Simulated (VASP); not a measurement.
# Be (P6_3/mmc) in VASP: notebook

Runs on Be. Level: PBE+D3(BJ). Tasks: single point.

Everything below comes from runs of VASP 6.6.1. Logs are shortened: lines on timing, memory, paths and dates and some standing lists are left out, and cuts for length are marked.

## (1) The cell of the first run

The structure is hexagonal, space group P6_3/mmc (No. 194). Conventional cell: a = 2.214 Å, b = 2.214 Å, c = 3.500 Å, α = 90.00°, β = 90.00°, γ = 120.00°. Be (site symmetry -6m2) has 12 Be at 2.17 to 2.21 Å within 2.9 Å.

## (2) Single point, PBE+D3(BJ)

File INCAR:

```
SYSTEM = Be
ALGO = Normal
EDIFF = 1E-6
ENCUT = 600
GGA = PE
GGA_COMPAT = .FALSE.
ISIF = 2
ISMEAR = 0
IVDW = 12
LASPH = .TRUE.
LCHARG = .TRUE.
LELF = .TRUE.
LREAL = .FALSE.
LVHAR = .TRUE.
LWAVE = .FALSE.
NBANDS = 9
NELM = 120
PREC = Accurate
SIGMA = 0.1
```

File KPOINTS:

```
k-points
0
G
  21 21 12
  0 0 0
```

File POSCAR:

```
Be
1.0
    2.2143232024      0.0000000000      0.0000000000
   -1.1071616012      1.9176601454      0.0000000000
    0.0000000000      0.0000000000      3.4999342394
Be
2
Direct
    0.3333333333      0.6666666667      0.7500000000
    0.6666666667      0.3333333333      0.2500000000
```

Potentials or basis: VASP PAW PBE potentials, release 64 (Be).

Started as:

```bash
cat potpaw_PBE.64/Be/POTCAR > POTCAR
mpirun -np 1 vasp_std > vasp.out
```

OUTCAR:

```text
SYSTEM = Be
   EDIFF = 1E-6
   ENCUT = 600
   GGA = PE
   ISIF = 2
   ISMEAR = 0
   IVDW = 12
   LASPH = .TRUE.
   LREAL = .FALSE.
   NELM = 120
   PREC = Accurate
 IVDW          = 12

 ion  position               nearest neighbor table
   1  0.333  0.667  0.750-   2 2.17   2 2.17   2 2.17   2 2.17   2 2.17   2 2.17
   2  0.667  0.333  0.250-   1 2.17   1 2.17   1 2.17   1 2.17   1 2.17   1 2.17

  LATTYP: Found a hexagonal cell.
 ALAT       =     2.2143232024
 C/A-ratio  =     1.5805887034

  Lattice vectors:

 A1 = (   2.2143232024,   0.0000000000,   0.0000000000)
 A2 = (  -1.1071616012,   1.9176601454,   0.0000000000)
 A3 = (   0.0000000000,   0.0000000000,   3.4999342394)

Analysis of symmetry for initial positions (statically):
=====================================================================
 Subroutine PRICEL returns:
 Original cell was already a primitive cell.

 Routine SETGRP: Setting up the symmetry group for a
 hexagonal supercell.

 Subroutine GETGRP returns: Found 24 space group operations
 (whereof 12 operations were pure point group operations)
 out of a pool of 24 trial point group operations.

The static configuration has the point symmetry D_3d.
 The point group associated with its full space group is D_6h.

Analysis of symmetry for dynamics (positions and initial velocities):
=====================================================================
 Subroutine PRICEL returns:
 Original cell was already a primitive cell.

 Routine SETGRP: Setting up the symmetry group for a
 hexagonal supercell.

 Subroutine GETGRP returns: Found 24 space group operations
 (whereof 12 operations were pure point group operations)
 out of a pool of 24 trial point group operations.

The dynamic configuration has the point symmetry D_3d.
 The point group associated with its full space group is D_6h.

 Subroutine INISYM returns: Found 24 space group operations
 (whereof 12 operations are pure point group operations),
 and found     1 'primitive' translations

----------------------------------------------------------------------------------------

                                     Primitive cell

  volume of cell :      14.8618

  direct lattice vectors                    reciprocal lattice vectors
     2.214323202  0.000000000  0.000000000     0.451605257  0.260734417  0.000000000
    -1.107161601  1.917660145  0.000000000     0.000000000  0.521468834  0.000000000
     0.000000000  0.000000000  3.499934239     0.000000000  0.000000000  0.285719654

  length of vectors
     2.214323202  2.214323202  3.499934239     0.521468834  0.521468834  0.285719654

[... 88 lines left out ...]
   POTIM  = 0.5000    time-step for ionic-motion
   TEBEG  =    0.0;   TEEND  =   0.0 temperature during run
   PSTRESS=    0.0 pullay stress
   NELECT =       4.0000    total number of electrons
   NUPDOWN=      -1.0000    fix difference up-down
   EMIN   =  10.00;   EMAX   =-10.00  energy-range for DOS
   EFERMI =   0.00;   METHOD = LEGACY
   ISMEAR =     0;   SIGMA  =   0.10  broadening in eV -4-tet -1-fermi 0-gaus
   EFERMI_NEDOS =   21; number of points for ismear=-14 and -15
   IALGO  =     38    algorithm
   IMIX   =      4    mixing-type and parameters
     AMIX     =   0.40;   BMIX     =  1.00
     AMIX_MAG =   1.60;   BMIX_MAG =  1.00
  volume/ion in A,a.u.               =       7.43        50.15
  Fermi-wavevector in a.u.,A,eV,Ry     =   1.056989  1.997420 15.200792  1.117227
  Thomas-Fermi vector in A             =   2.192246
   LORBIT       =      0    0 simple, 1 ext, 2 COOP (PROOUT), +10 PAW based schemes
   GGA     = PE    functional components
   LHFCALC =     F    Hartree Fock is set to
   AEXX    =    0.0000 exact exchange contribution
   IVDW    =    12    specifies the selected vdW correction
   LEPSILON=     F    determine dielectric tensor
   LRPA    =     F    only Hartree local field effects (RPA)
 non-spin polarized calculation
 Gauss-broadening in eV      SIGMA  =   0.10
  energy-cutoff  :      600.00
  volume of cell :       14.86
 maximum number of plane-waves:       515
 NGX is ok and might be reduce to    18

 number of electron       4.0000000 magnetization

 Free energy of the ion-electron system (eV)
  ---------------------------------------------------
  ext. energy  EPLUGINS =         0.00000000
  ---------------------------------------------------
  free energy    TOTEN  =        -7.50557943 eV

  energy without entropy =       -7.50417256  energy(sigma->0) =       -7.50487599

 E-fermi :   7.5903     XC(G=0): -10.8113

 val. band max:        7.5796862996   @ k =   0.3333   0.0476   0.0000
 cond. band min:       7.6236167187   @ k =   0.3333   0.2857   0.0833
 fundamental gap:      0.0439304192
 Fermi energy:         7.5903472981

 k-point     1 :       0.0000    0.0000    0.0000
  band No.  band energies     occupation
      1      -4.1504      2.00000
      2       2.8395      2.00000
      3       8.8070      0.00000
      4      24.4179      0.00000
      5      24.4179      0.00000
      6      27.3699      0.00000
      7      27.3699      0.00000
      8      29.4555      0.00000
      9      35.7527      0.00000
[... 265 lines left out ...]
 k-point    24 :       0.1905    0.0952    0.0000
  band No.  band energies     occupation
      1      -2.2742      2.00000
      2       5.3310      2.00000
      3       9.0332      0.00000
      4      16.2226      0.00000
      5      18.6607      0.00000
      6      24.5947      0.00000
      7      25.4537      0.00000
      8      26.4952      0.00000
      9      30.3595      0.00000

 [... further k-points ...]

------------------------ aborting loop because EDIFF is reached ----------------------------------------

 Edisp (eV)   -0.75733

 E8    (eV) :    -0.2626

  FORCE on cell =-STRESS in cart. coord.  units (eV):
  Direction    XX          YY          ZZ          XY          YZ          ZX
  --------------------------------------------------------------------------------------
  -------------------------------------------------------------------------------------
  Total       0.01567     0.01567     0.01987     0.00000     0.00000     0.00000
  in kB       1.68877     1.68877     2.14258     0.00000     0.00000     0.00000
  external pressure =        1.84 kB  Pullay stress =        0.00 kB

 VOLUME and BASIS-vectors are now :
 -----------------------------------------------------------------------------
  energy-cutoff  :      600.00
  volume of cell :       14.86
      direct lattice vectors                 reciprocal lattice vectors
     2.214323202  0.000000000  0.000000000     0.451605257  0.260734417  0.000000000
    -1.107161601  1.917660145  0.000000000     0.000000000  0.521468834  0.000000000
     0.000000000  0.000000000  3.499934239     0.000000000  0.000000000  0.285719654

 POSITION                                       TOTAL-FORCE (eV/Angst)
 -----------------------------------------------------------------------------------
     -0.00000      1.27844      2.62495        -0.000000      0.000000      0.000000
      1.10716      0.63922      0.87498         0.000000     -0.000000      0.000000
 -----------------------------------------------------------------------------------
    total drift:                                0.000000     -0.000000      0.000000

  FREE ENERGIE OF THE ION-ELECTRON SYSTEM (eV)
  ---------------------------------------------------
  free  energy   TOTEN  =        -8.2629114534 eV

  energy  without entropy=       -8.2615045777  energy(sigma->0) =       -8.26220802
```

Run time: 31 s. Hardware: 1 thread of Intel Xeon 8481C, shared host; peak memory 0.17 GiB.

Results:

```yaml
Free_energy: -8.2629 eV
Pressure: 0.2 GPa
Band_gap_on_the_k_mesh: zero (bands 2 and 3 overlap by 2.15 eV)
Dispersion_energy_per_atom: -0.379 eV
```

Levels at points of the mesh, in eV from the Fermi level:
| k point | band 1 | band 2 | band 3 | band 4 | band 5 | band 6 |
| --- | --- | --- | --- | --- | --- | --- |
| (0.00, 0.00, 0.00) | -11.74 | -4.75 | 1.22 | 16.83 | 16.83 | 19.78 |
| (0.00, 0.00, 0.50) | -9.54 | -9.54 | 11.07 | 11.07 | 18.55 | 18.55 |

## (3) Single point, PBE+D3(BJ)

This run uses another cell than the first one, of 7.94 Å³/atom.

File INCAR:

```
  PREC = Accurate
  ENCUT = 600
  EDIFF = 1E-6
  ISMEAR = 0
  SIGMA = 0.1
  LREAL = F
  LASPH = T
  NELM = 120
  ALGO = Normal
  ISIF = 2
  LWAVE = F
  LCHARG = F
  GGA = PE
  IVDW = 12
  NBANDS = 9
  GGA_COMPAT = F
```

File KPOINTS:

```
regular mesh
0
Gamma
  9 9 6
```

File POSCAR:

```
Be
1.0
    2.2647826536      0.0000000000      0.0000000000
   -1.1323913268      1.9613593121      0.0000000000
    0.0000000000      0.0000000000      3.5741024600
Be
2
Direct
    0.3333333300      0.6666666700      0.7500000000
    0.6666666700      0.3333333300      0.2500000000
```

Potentials or basis: VASP PAW PBE potentials, release 64 (Be).

Started as:

```bash
cat potpaw_PBE.64/Be/POTCAR > POTCAR
mpirun -np 1 vasp_std > vasp.out
```

Run time: 5.2 s. Hardware: 1 thread of Intel Xeon 8481C, shared host; peak memory 0.14 GiB.

It converged, with:

| Property | Result |
| --- | --- |
| Free energy | -8.2567 eV |
| Pressure | -7.8 GPa |
| Band gap on the k mesh | zero (bands 2 and 3 overlap by 2.12 eV) |
| Dispersion energy per atom | -0.354 eV |

Stress tensor (GPa, compression positive):
```
 -6.35   0.00   0.00
  0.00  -6.35   0.00
  0.00   0.00 -10.68
```

Levels at points of the mesh, in eV from the Fermi level:
```tsv
k point	band 1	band 2	band 3	band 4	band 5	band 6
(0.00, 0.00, 0.00)	-11.00	-4.11	1.40	16.32	16.32	19.15
(0.00, 0.00, 0.50)	-8.84	-8.84	10.95	10.95	17.96	17.96
```

Caveat: the cell stands under tension.

The gap in the log of VASP goes by the Fermi energy; the results here count the filled bands.